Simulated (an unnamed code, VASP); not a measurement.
## Si in VASP and in the unnamed code

```xyz
4
Lattice="3.8313 0.0000 0.0000 -1.9157 3.3180 0.0000 0.0000 0.0000 6.3326" Properties=species:S:1:pos:R:3 pbc="T T T"
Si    0.0000    2.2120    0.3990
Si    1.9157    1.1060    3.5653
Si    0.0000    2.2120    2.7673
Si    1.9157    1.1060    5.9336
```

Alike in both runs: task single point; functional revPBE; k mesh 8 × 8 × 4; occupations fermi-dirac, width 0.1 eV; no spin polarisation.

|  | VASP | unnamed code |
| --- | --- | --- |
| version | VASP 6.6.1 | unnamed code |
| potentials or method | VASP PAW PBE potentials, release 64 (Si), cutoff 500 eV | plane waves, PAW |
| valence electrons in the cell | 16 | 16 |

|  | VASP | unnamed code | unnamed code less VASP |
| --- | --- | --- | --- |
| pressure (GPa) | 2.4 | 2.6 | +0.21 |
| traceless stress, the component that is largest in VASP (GPa) | -0.06 | -0.06 | +0.006 |

VASP's potentials were made for PBE, not for revPBE. The functional is the same, so the differences come from potentials, cutoffs and numerics.
